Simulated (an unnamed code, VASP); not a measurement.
## ZrWS3 in VASP and in the unnamed code

```xyz
5
Lattice="3.3932 -3.7807 0.0000 3.3932 3.7807 0.0000 0.0000 0.0000 4.2665" Properties=species:S:1:pos:R:3 pbc="T T T"
Zr    0.0000    0.0000    2.1332
W     3.3932    0.0000    0.0000
S     3.3932    1.7689    0.0000
S     3.3932   -1.7689    0.0000
S     0.0000    0.0000    0.0000
```

Alike in both runs: task single point; functional PBE; k mesh 4 × 4 × 4; occupations gaussian, width 0.1 eV; collinear spin.

```csv
,VASP,unnamed code
version,VASP 6.6.1,unnamed code
potentials or method,"VASP PAW PBE potentials, release 64 (Zr_sv, W_sv, S)","scalar-relativistic, plane waves, PAW"
plane-wave cutoff (eV),520,420
valence electrons in the cell,44,44
```

VASP gave:

| Property | Result |
| --- | --- |
| gap on the k mesh at the Fermi level (eV) | none |
| rms of the force components (eV/Å) | 6.931 |
| net moment per atom (μB) | 0.00 |
| size of the moment on the site where the two differ most (μB) | 0.01 |

Problem. Which values does the unnamed code return?

Solution. gap on the k mesh at the Fermi level (eV): none; rms of the force components (eV/Å): 6.981; net moment per atom (μB): 0.04; size of the moment on the site where the two differ most (μB): 0.05.

Site moments also hang on the region over which each program counts them. Atom by atom the forces differ by 0.050 eV/Å (rms over components). A gap of «none» marks a metal or a gap that the smearing closes. The unnamed code's warnings: no starting moments.

The k mesh is coarse, so the values compare programs but aren't converged. Neither program's run includes spin-orbit coupling.

How long it took:

- unnamed code: 18 s of wall time on 1 thread of an Arm Neoverse V2, started by `dft run input.yaml --threads 1 --pin off --max-ram 2560MiB --backend cpu --events-out ev --progress --plain --runs-dir out`.

Each time is that of a single run on a host shared with other jobs, which can slow it. A run may also have computed things that aren't shown. The unnamed code was a development build. These times show the scale of the cost.
